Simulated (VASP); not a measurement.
# Zr3Se4 (P-6m2) in VASP: single point with PBE

Aim: the single point of Zr3Se4 with PBE.

All numbers are computed with VASP 6.6.1; they aren't measurements. Logs are shortened: lines on timing, memory, paths and dates and some standing lists are left out, and cuts for length are marked.

## 1. The cell of the first run

The structure is hexagonal, space group P-6m2 (No. 187). The conventional cell has a = 5.021 Å, b = 5.021 Å, c = 7.164 Å, α = 90.00°, β = 90.00°, γ = 120.00°. Zr (site symmetry -6m2) has 3 Zr at 2.90 Å and 12 Se at 3.10 to 3.40 Å within 3.8 Å. Within 2.3 Å of Zr (site symmetry -6m2) lie 2 Se at 1.77 Å. Zr (site symmetry -6m2) has 2 Se at 1.81 Å within 2.4 Å. Within 2.9 Å of Se (site symmetry 3m) lie 1 Se at 2.22 Å. Se (site symmetry 3m) has 2 Zr at 1.77 to 1.81 Å within 2.3 Å.

## 2. Single point, PBE

INCAR

```
ALGO = Normal ; EDIFF = 1E-6
ENCUT = 520 ; GGA = PE
ISIF = 2 ; ISMEAR = 0
LASPH = True ; LCHARG = False
LREAL = False ; LWAVE = False
NBANDS = 39 ; NELM = 80
PREC = Accurate ; SIGMA = 0.1
```

KPOINTS

```
k-points
0
Gamma
  6 6 4
```

POSCAR

```
Zr3Se4
1.0
    5.0213510000      0.0000000000      0.0000000000
   -2.5106755000      4.3486175300      0.0000000000
    0.0000000000      0.0000000000      7.1641752200
Zr Se
3 4
Direct
    0.0000000000      0.0000000000      0.0000000000
    0.3333333300      0.6666666700      0.0000000000
    0.3333333300      0.6666666700      0.5000000000
    0.6666666700      0.3333333300      0.8450222700
    0.6666666700      0.3333333300      0.1549777300
    0.3333333300      0.6666666700      0.2467730200
    0.3333333300      0.6666666700      0.7532269800
```

Potentials or basis: VASP PAW PBE potentials, release 64 (Zr_sv, Se).

Started as:

```
$ cat potpaw_PBE.64/Zr_sv/POTCAR potpaw_PBE.64/Se/POTCAR > POTCAR
$ mpirun -np 1 vasp_std > vasp.out
```

OUTCAR:

```text
EDIFF = 1E-6
   ENCUT = 520
   GGA = PE
   ISIF = 2
   ISMEAR = 0
   LASPH = True
   LREAL = False
   NELM = 80
   PREC = Accurate

 ion  position               nearest neighbor table
   1  0.000  0.000  0.000-   2 2.90   2 2.90   2 2.90   5 3.10   4 3.10   5 3.10   4 3.10   5 3.10
                             4 3.10
   2  0.333  0.667  0.000-   6 1.77   7 1.77   1 2.90   1 2.90   1 2.90   4 3.10   5 3.10   4 3.10
                             5 3.10   5 3.10   4 3.10   3 3.58   3 3.58
   3  0.333  0.667  0.500-   6 1.81   7 1.81   2 3.58   2 3.58
   4  0.667  0.333  0.845-   5 2.22   1 3.10   2 3.10   2 3.10   1 3.10   1 3.10   2 3.10
   5  0.667  0.333  0.155-   4 2.22   1 3.10   2 3.10   2 3.10   1 3.10   1 3.10   2 3.10
   6  0.333  0.667  0.247-   2 1.77   3 1.81
   7  0.333  0.667  0.753-   2 1.77   3 1.81

  LATTYP: Found a hexagonal cell.
 ALAT       =     5.0213510000
 C/A-ratio  =     1.4267425679

  Lattice vectors:

 A1 = (   5.0213510000,   0.0000000000,   0.0000000000)
 A2 = (  -2.5106755000,   4.3486175300,   0.0000000000)
 A3 = (   0.0000000000,   0.0000000000,   7.1641752200)

Analysis of symmetry for initial positions (statically):
=====================================================================
 Subroutine PRICEL returns:
 Original cell was already a primitive cell.

 Routine SETGRP: Setting up the symmetry group for a
 hexagonal supercell.

 Subroutine GETGRP returns: Found 12 space group operations
 (whereof 12 operations were pure point group operations)
 out of a pool of 24 trial point group operations.

The static configuration has the point symmetry D_3h.

Analysis of symmetry for dynamics (positions and initial velocities):
=====================================================================
 Subroutine PRICEL returns:
 Original cell was already a primitive cell.

 Routine SETGRP: Setting up the symmetry group for a
 hexagonal supercell.

 Subroutine GETGRP returns: Found 12 space group operations
 (whereof 12 operations were pure point group operations)
 out of a pool of 24 trial point group operations.

The dynamic configuration has the point symmetry D_3h.

 Subroutine INISYM returns: Found 12 space group operations
 (whereof 12 operations are pure point group operations),
 and found     1 'primitive' translations

----------------------------------------------------------------------------------------

                                     Primitive cell

  volume of cell :     156.4365

  direct lattice vectors                    reciprocal lattice vectors
     5.021351000  0.000000000  0.000000000     0.199149591  0.114979070  0.000000000
    -2.510675500  4.348617530  0.000000000     0.000000000  0.229958140  0.000000000
     0.000000000  0.000000000  7.164175220     0.000000000  0.000000000  0.139583409

  length of vectors
     5.021351000  5.021351002  7.164175220     0.229958140  0.229958140  0.139583409

  position of ions in fractional coordinates (direct lattice)
     0.000000000  0.000000000  0.000000000
     0.333333330  0.666666670  0.000000000
     0.333333330  0.666666670  0.500000000
     0.666666670  0.333333330  0.845022270
     0.666666670  0.333333330  0.154977730
     0.333333330  0.666666670  0.246773020
     0.333333330  0.666666670  0.753226980

  ion indices of the primitive-cell ions
   primitive index   ion index
                 1           1
                 2           2
                 3           3
                 4           4
                 5           5
                 6           6
                 7           7

----------------------------------------------------------------------------------------

 KPOINTS: k-points

Automatic generation of k-mesh.
 Grid dimensions read from file:
 generate k-points for:    6    6    4

 Generating k-lattice:

  Cartesian coordinates                     Fractional coordinates (reciprocal lattice)
     0.033191599  0.019163178  0.000000000     0.166666667  0.000000000  0.000000000
     0.000000000  0.038326357  0.000000000     0.000000000  0.166666667  0.000000000
     0.000000000  0.000000000  0.034895852     0.000000000  0.000000000  0.250000000

  Length of vectors
     0.038326357  0.038326357  0.034895852

  Shift w.r.t. Gamma in fractional coordinates (k-lattice)
     0.000000000  0.000000000  0.000000000

 Subroutine IBZKPT returns following result:
 ===========================================

 Found     21 irreducible k-points:

 Following reciprocal coordinates:
            Coordinates               Weight
  0.000000  0.000000  0.000000      1.000000
  0.166667  0.000000  0.000000      6.000000
  0.333333  0.000000  0.000000      6.000000
  0.500000  0.000000  0.000000      3.000000
  0.166667  0.166667  0.000000      6.000000
  0.333333  0.166667  0.000000     12.000000
[... 13 lines left out ...]
  0.333333  0.166667  0.500000     12.000000
  0.333333  0.333333  0.500000      2.000000
   k-points           NKPTS =     21   k-points in BZ     NKDIM =     21   number of bands    NBANDS=     39
   number of dos      NEDOS =    301   number of ions     NIONS =      7
   total plane-waves  NPLWV =  86400
   dimension x,y,z NGX =    40 NGY =   40 NGZ =   54
   dimension x,y,z NGXF=    80 NGYF=   80 NGZF=  108
   ions per type =               3   4
   NGX,Y,Z   is equivalent  to a cutoff of  13.24, 13.24, 12.53 a.u.
   NGXF,Y,Z  is equivalent  to a cutoff of  26.49, 26.49, 25.06 a.u.
 SYSTEM =  unknown system
   PREC   = accura    normal or accurate (medium, high low for compatibility)
   ISTART =      0    job   : 0-new  1-cont  2-samecut
   ICHARG =      2    charge: 1-file 2-atom 10-const
   ISPIN  =      1    spin polarized calculation?
   LNONCOLLINEAR =      F non collinear calculations
   LSORBIT =      F    spin-orbit coupling
   LASPH  =      T    aspherical Exc in radial PAW
   ENCUT  =  520.0 eV  38.22 Ry    6.18 a.u.   9.34  9.34 13.32*2*pi/ulx,y,z
   NELM   =     80;   NELMIN=  2; NELMDL= -5     # of ELM steps
   EDIFF  = 0.1E-05   stopping-criterion for ELM
   LREAL  =      F    real-space projection
   EDIFFG = 0.1E-04   stopping-criterion for IOM
   NSW    =      0    number of steps for IOM
   IBRION =     -1    ionic relax: 0-MD 1-quasi-New 2-CG
   NFREE  =      0    steps in history (QN), initial steepest desc. (CG)
   ISIF   =      2    stress and relaxation
   ISYM   =      2    0-nonsym 1-usesym 2-fastsym
   POTIM  = 0.5000    time-step for ionic-motion
   TEBEG  =    0.0;   TEEND  =   0.0 temperature during run
   PSTRESS=    0.0 pullay stress
   NELECT =      60.0000    total number of electrons
   NUPDOWN=      -1.0000    fix difference up-down
   EMIN   =  10.00;   EMAX   =-10.00  energy-range for DOS
   EFERMI =   0.00;   METHOD = LEGACY
   ISMEAR =     0;   SIGMA  =   0.10  broadening in eV -4-tet -1-fermi 0-gaus
   EFERMI_NEDOS =   21; number of points for ismear=-14 and -15
   IALGO  =     38    algorithm
   IMIX   =      4    mixing-type and parameters
     AMIX     =   0.40;   BMIX     =  1.00
     AMIX_MAG =   1.60;   BMIX_MAG =  1.00
  volume/ion in A,a.u.               =      22.35       150.81
  Fermi-wavevector in a.u.,A,eV,Ry     =   1.189449  2.247733 19.249380  1.414790
  Thomas-Fermi vector in A             =   2.325556
   LORBIT       =      0    0 simple, 1 ext, 2 COOP (PROOUT), +10 PAW based schemes
   GGA     = PE    functional components
   LHFCALC =     F    Hartree Fock is set to
   AEXX    =    0.0000 exact exchange contribution
   IVDW    =     0    specifies the selected vdW correction
   LEPSILON=     F    determine dielectric tensor
   LRPA    =     F    only Hartree local field effects (RPA)
 non-spin polarized calculation
 Gauss-broadening in eV      SIGMA  =   0.10
  energy-cutoff  :      520.00
  volume of cell :      156.44
 maximum number of plane-waves:      4250
 NGX is ok and might be reduce to    40
   NGX = 19   NGY = 19   NGZ = 27

 number of electron      60.0000000 magnetization

 Free energy of the ion-electron system (eV)
  ---------------------------------------------------
  ext. energy  EPLUGINS =         0.00000000
  ---------------------------------------------------
  free energy    TOTEN  =        -3.42864028 eV

  energy without entropy =       -3.41533510  energy(sigma->0) =       -3.42198769

 E-fermi :   6.9754     XC(G=0):  -9.9779

 val. band max:        6.9411516298   @ k =   0.5000   0.0000   0.5000
 cond. band min:       7.0125016706   @ k =   0.1667   0.0000   0.5000
 fundamental gap:      0.0713500408
 Fermi energy:         6.9753614503

 k-point     1 :       0.0000    0.0000    0.0000
  band No.  band energies     occupation
      1     -42.5755      2.00000
      2     -42.3920      2.00000
      3     -41.5615      2.00000
      4     -23.6011      2.00000
      5     -23.1048      2.00000
      6     -20.8160      2.00000
[... 31 lines left out ...]
     38       9.5931      0.00000
     39      10.7833      0.00000

 k-point     2 :       0.1667    0.0000    0.0000
  band No.  band energies     occupation
      1     -42.5731      2.00000
      2     -42.3920      2.00000
      3     -41.5644      2.00000
      4     -23.6000      2.00000
      5     -23.1043      2.00000
      6     -20.8174      2.00000
[... 31 lines left out ...]
     38       9.4556      0.00000
     39      10.2485      0.00000

 k-point     3 :       0.3333    0.0000    0.0000
  band No.  band energies     occupation
      1     -42.5683      2.00000
      2     -42.3920      2.00000
      3     -41.5701      2.00000
      4     -23.5977      2.00000
      5     -23.1034      2.00000
      6     -20.8201      2.00000
[... 31 lines left out ...]
     38       9.3958      0.00000
     39       9.6629      0.00000

 k-point     4 :       0.5000    0.0000    0.0000
  band No.  band energies     occupation
      1     -42.5658      2.00000
      2     -42.3920      2.00000
      3     -41.5730      2.00000
      4     -23.5966      2.00000
      5     -23.1029      2.00000
      6     -20.8214      2.00000
[... 31 lines left out ...]
     38       9.2178      0.00000
     39       9.5184      0.00000
[... 628 lines left out ...]
     38       9.4759      0.00000
     39       9.6736      0.00000

 k-point    20 :       0.3333    0.1667    0.5000
  band No.  band energies     occupation
      1     -42.5658      2.00000
      2     -42.3912      2.00000
      3     -41.5739      2.00000
      4     -23.3876      2.00000
      5     -23.3365      2.00000
      6     -20.8216      2.00000
[... 31 lines left out ...]
     38       9.2214      0.00000
     39       9.5737      0.00000

 k-point    21 :       0.3333    0.3333    0.5000
  band No.  band energies     occupation
      1     -42.5646      2.00000
      2     -42.3912      2.00000
      3     -41.5753      2.00000
      4     -23.3869      2.00000
      5     -23.3364      2.00000
      6     -20.8222      2.00000
[... 31 lines left out ...]
     38       9.3516      0.00000
     39       9.5144      0.00000

------------------------ aborting loop because EDIFF is reached ----------------------------------------

  FORCE on cell =-STRESS in cart. coord.  units (eV):
  Direction    XX          YY          ZZ          XY          YZ          ZX
  --------------------------------------------------------------------------------------
  -------------------------------------------------------------------------------------
  Total        7.0410412      7.0410412    236.7116477      0.0000000     -0.0000000      0.0000000
  in kB       72.1123212     72.1123213   2424.3326983      0.0000000     -0.0000000      0.0000000
  external PRESSURE =     856.1857803 kB  Pullay stress =       0.0000000 kB

 VOLUME and BASIS-vectors are now :
 -----------------------------------------------------------------------------
  energy-cutoff  :      520.00
  volume of cell :      156.44
      direct lattice vectors                 reciprocal lattice vectors
     5.021351000  0.000000000  0.000000000     0.199149591  0.114979070  0.000000000
    -2.510675500  4.348617530  0.000000000     0.000000000  0.229958140  0.000000000
     0.000000000  0.000000000  7.164175220     0.000000000  0.000000000  0.139583409

 POSITION                                       TOTAL-FORCE (eV/Angst)
 -----------------------------------------------------------------------------------
      0.00000      0.00000      0.00000        -0.000000      0.000000      0.000000
     -0.00000      2.89908      0.00000         0.000000      0.000000      0.000000
     -0.00000      2.89908      3.58209         0.000000     -0.000000      0.000000
      2.51068      1.44954      6.05389        -0.000000      0.000000     -4.481891
      2.51068      1.44954      1.11029        -0.000000      0.000000      4.481891
     -0.00000      2.89908      1.76793        -0.000000     -0.000000      4.741525
     -0.00000      2.89908      5.39625        -0.000000     -0.000000     -4.741525
 -----------------------------------------------------------------------------------
    total drift:                                0.000135     -0.000078     -0.000000

  FREE ENERGIE OF THE ION-ELECTRON SYSTEM (eV)
  ---------------------------------------------------
  free  energy   TOTEN  =        -3.4286402850 eV

  energy  without entropy=       -3.4153350978  energy(sigma->0) =       -3.42198769
```

Wall time 2.7 min (1 thread of Intel Xeon 6975P-C, shared host); peak memory 0.34 GiB.

What came out:

* Free energy: -3.4286 eV
* Pressure: 85.6 GPa
* Largest force: 4.742 eV/Å
* Band gap on the k mesh: zero (band 30 reaches 7.39 eV, above the bottom of band 31 at 6.82 eV)

Forces on the atoms (eV/Å):
```
Zr   0.000  0.000  0.000
Zr   0.000  0.000  0.000
Zr   0.000  0.000  0.000
Se   0.000  0.000 -4.482
Se   0.000  0.000  4.482
Se   0.000  0.000  4.742
Se   0.000  0.000 -4.742
```

Stress tensor (GPa, compression positive):
```
  7.21   0.00   0.00
  0.00   7.21   0.00
  0.00   0.00 242.43
```

Caveat: forces of over 1 eV/Å act on the atoms, so gaps and moduli don't describe the material at rest.
